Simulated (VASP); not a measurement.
# HoO (P-6m2) in VASP: further runs, part 3 of 3

VASP 6.6.1.

### Step 6. Relaxation of cell and atoms, PBE

This run uses another cell than the first one, of 22.52 Å³/atom.

INCAR reads:

```
  PREC = Accurate
  ENCUT = 600
  EDIFF = 1E-7
  ISMEAR = 0
  SIGMA = 0.1
  LREAL = False
  LASPH = True
  NELM = 200
  ALGO = Normal
  ISIF = 3
  LWAVE = False
  LCHARG = False
  GGA = PE
  IBRION = 2
  NSW = 90
  EDIFFG = -0.04
  GGA_COMPAT = False
  NELMIN = 4
  LMAXMIX = 6
```

KPOINTS reads:

```
Automatic mesh
0
Gamma
  6 6 4
```

POSCAR reads:

```
HoO
1.0
    3.1474319200      0.0000000000      0.0000000000
   -1.5737159600      2.7257560000      0.0000000000
    0.0000000000      0.0000000000      5.2499123800
Ho O
1 1
Direct
    0.6666666700      0.3333333300      0.0000000000
    0.0000000000      0.0000000000      0.5000000000
```

Potentials or basis: VASP PAW PBE potentials, release 64 (Ho_3, O), 4f in core.

Run with:

```bash
$ cat potpaw_PBE.64/Ho_3/POTCAR potpaw_PBE.64/O/POTCAR > POTCAR
$ mpirun -np 1 vasp_std > vasp.out
```

OUTCAR:

```text
PREC = Accurate
   ENCUT = 600
   EDIFF = 1E-7
   ISMEAR = 0
   LREAL = False
   LASPH = True
   NELM = 200
   ISIF = 3
   GGA = PE
   IBRION = 2
   NSW = 90
   EDIFFG = -0.04
   NELMIN = 4

 ion  position               nearest neighbor table
   1  0.667  0.333  0.000-
   2  0.000  0.000  0.500-

  LATTYP: Found a hexagonal cell.
 ALAT       =     3.1474319200
 C/A-ratio  =     1.6679987092

  Lattice vectors:

 A1 = (   3.1474319200,   0.0000000000,   0.0000000000)
 A2 = (  -1.5737159600,   2.7257560000,   0.0000000000)
 A3 = (   0.0000000000,   0.0000000000,   5.2499123800)

Analysis of symmetry for initial positions (statically):
=====================================================================
 Subroutine PRICEL returns:
 Original cell was already a primitive cell.

 Routine SETGRP: Setting up the symmetry group for a
 hexagonal supercell.

 Subroutine GETGRP returns: Found 12 space group operations
 (whereof 12 operations were pure point group operations)
 out of a pool of 24 trial point group operations.

The static configuration has the point symmetry D_3h.

Analysis of symmetry for dynamics (positions and initial velocities):
=====================================================================
 Subroutine PRICEL returns:
 Original cell was already a primitive cell.

 Routine SETGRP: Setting up the symmetry group for a
 hexagonal supercell.
[... 142 lines left out ...]

 number of electron      14.9999997 magnetization

 Free energy of the ion-electron system (eV)
  ---------------------------------------------------
  ext. energy  EPLUGINS =         0.00000000
  ---------------------------------------------------
  free energy    TOTEN  =        -9.02427059 eV

  energy without entropy =       -9.00396874  energy(sigma->0) =       -9.01411967

 E-fermi :   0.8471     XC(G=0):  -9.3574

 val. band max:        0.8379391088   @ k =   0.3333   0.0000   0.0000
 cond. band min:       0.8891704462   @ k =   0.3333   0.1667   0.5000
 fundamental gap:      0.0512313374
 Fermi energy:         0.8471051098

 k-point     1 :       0.0000    0.0000    0.0000
  band No.  band energies     occupation
      1     -23.2032      2.00000
      2     -22.5417      2.00000
      3     -22.5417      2.00000
      4     -14.8477      2.00000
      5      -2.4225      2.00000
      6      -1.0827      2.00000
      7       1.0826      0.00087
      8       1.0826      0.00087
      9       3.3455      0.00000
     10       3.4839      0.00000
     11       3.4839      0.00000
[... 565 lines left out ...]
--------------------------------------- Ionic step        9  -------------------------------------------

 number of electron      15.0000002 magnetization

 Free energy of the ion-electron system (eV)
  ---------------------------------------------------
  ext. energy  EPLUGINS =         0.00000000
  ---------------------------------------------------
  free energy    TOTEN  =       -14.53247456 eV

  energy without entropy =      -14.52466457  energy(sigma->0) =      -14.52856957

 E-fermi :   6.0147     XC(G=0): -11.5592

 val. band max:        5.8772522450   @ k =   0.5000   0.0000   0.2500
 cond. band min:       6.0181428705   @ k =   0.1667   0.1667   0.2500
 fundamental gap:      0.1408906255
 Fermi energy:         6.0146700785

 k-point     1 :       0.0000    0.0000    0.0000
  band No.  band energies     occupation
      1     -17.9526      2.00000
      2     -17.9526      2.00000
      3     -17.9358      2.00000
      4     -14.1421      2.00000
      5       0.9258      2.00000
      6       0.9258      2.00000
      7       1.6700      2.00000
      8       3.9286      2.00000
      9       5.8159      1.99507
     10       9.5767      0.00000
     11       9.5767      0.00000
[... 307 lines left out ...]
  FREE ENERGIE OF THE ION-ELECTRON SYSTEM (eV)
  ---------------------------------------------------
  free  energy   TOTEN  =       -14.5324745646 eV

  energy  without entropy=      -14.5246645668  energy(sigma->0) =      -14.52856957

 reached required accuracy - stopping structural energy minimisation
```

OSZICAR:

```text
N       E                     dE             d eps       ncg     rms          rms(c)
DAV:   1     0.970822573569E+02    0.97082E+02   -0.73229E+03   494   0.139E+03
DAV:   2     0.296943673150E+01   -0.94113E+02   -0.89354E+02   717   0.390E+02
DAV:   3    -0.107519047293E+02   -0.13721E+02   -0.12056E+02   809   0.104E+02
[... 98 lines left out ...]
DAV:   3    -0.145324598084E+02    0.78502E-02   -0.77010E-03   766   0.979E-01    0.160E-01
DAV:   4    -0.145324785759E+02   -0.18768E-04   -0.49459E-04   675   0.230E-01    0.104E-01
DAV:   5    -0.145324741913E+02    0.43845E-05   -0.30356E-05   727   0.585E-02    0.369E-02
DAV:   6    -0.145324746301E+02   -0.43874E-06   -0.57672E-06   738   0.239E-02    0.362E-03
DAV:   7    -0.145324745646E+02    0.65449E-07   -0.23239E-07   466   0.547E-03
   9 F= -.14532475E+02 E0= -.14528570E+02  d E =-.118509E-01
```

It took 59 s on 1 thread of AMD EPYC 9R45 (Zen 5), shared host; peak memory 0.18 GiB.

Results:

* Free energy: -14.5325 eV
* Relaxed volume: 14.22 Å³/atom
* Relaxed cell: a = 3.255 Å, b = 3.255 Å, c = 3.101 Å, α = 90.00°, β = 90.00°, γ = 120.00°
* Space group after relaxing (to 0.1 Å): P-6m2 (No. 187)
* Energy gained by relaxing: 2754.1 meV/atom
* Ionic steps: 9
* Pressure after relaxing: 0.0 GPa
* Band gap on the k mesh: zero (an odd number of electrons rules out a gap without spin polarisation)

The path:
| step | energy change (eV) | largest force (eV/Å) | pressure (GPa) | volume (Å³) |
| --- | --- | --- | --- | --- |
| 1 | 0.0000 | 0.0000 | -10.07 | 45.04 |
| 2 | -4.8329 | 0.0000 | -16.08 | 34.52 |
| 3 | -5.2570 | 0.0000 | -13.40 | 32.55 |
| 4 | -5.3276 | 0.0000 | 2.21 | 28.39 |
| 5 | -5.4486 | 0.0000 | -7.88 | 30.50 |
| 6 | -5.4535 | 0.0000 | -6.62 | 30.16 |
| 7 | -5.4661 | 0.0000 | 8.11 | 27.03 |
| 8 | -5.4964 | 0.0000 | 0.61 | 28.39 |
| 9 | -5.5082 | 0.0000 | 0.01 | 28.45 |

Final structure:
```
Ho O
1.0
     3.25488    0.00000    0.00000
    -1.62744    2.81881    0.00000
     0.00000    0.00000    3.10084
Ho O
1 1
Direct
  0.66667 0.33333 0.00000
  0.00000 0.00000 0.50000
```

Caveat: the k points lie up to 0.51 Å⁻¹ apart in the final cell, too coarse for converged energies and pressures of a metal; the volume moved by over 15 % at a fixed basis, so the end points are rough; spin-orbit coupling is left out, which moves the levels of the heavy elements; the 4f electrons are frozen in the core, so they carry no moment and show no levels; an odd number of electrons without spin polarisation forces a metal; a magnetic or distorted state may lie lower; the run has no spin polarisation.

### Step 7. Overview

| task | cell | k mesh | gap on the mesh (eV) | pressure (GPa) | relaxed volume (Å³/atom) |
| --- | --- | --- | --- | --- | --- |
| single point | a = 3.247, b = 3.247, c = 3.097 Å, angles 90.0, 90.0, 120.0°, 2 atoms | 6 × 6 × 4 | none | 0.8 | - |
| single point | a = 3.250, b = 3.250, c = 3.079 Å, angles 90.0, 90.0, 120.0°, 2 atoms | 6 × 6 × 6 | none | 0.9 | - |
| single point | a = 3.147, b = 3.147, c = 5.250 Å, angles 90.0, 90.0, 120.0°, 2 atoms | 6 × 6 × 4 | none | -10.1 | - |
| relaxation of cell and atoms | relaxed from a = 3.247, b = 3.247, c = 3.097 Å, angles 90.0, 90.0, 120.0°, 2 atoms | 6 × 6 × 6 | none | -0.3 | 14.21 |
| relaxation of cell and atoms | relaxed from a = 3.147, b = 3.147, c = 5.250 Å, angles 90.0, 90.0, 120.0°, 2 atoms | 6 × 6 × 4 | none | 0.0 | 14.22 |

Alike in all rows: level PBE; potentials or basis VASP PAW PBE potentials, release 64 (Ho_3, O), 4f in core; no spin polarisation; cutoff (eV) 600; smearing gaussian 0.1 eV.

Caveats: all runs use coarse meshes; spin-orbit coupling is left out, which moves the levels of the heavy elements; the 4f electrons are frozen in the core, so they carry no moment and show no levels; an odd number of electrons without spin polarisation forces a metal; a magnetic or distorted state may lie lower; the run has no spin polarisation; the volume moved by over 15 % at a fixed basis, so the end points are rough (at least some runs).

Total energies depend on the potentials used, so only differences within one code and one set of settings carry meaning.

The gap in the log of VASP goes by the Fermi energy; the results here count the filled bands.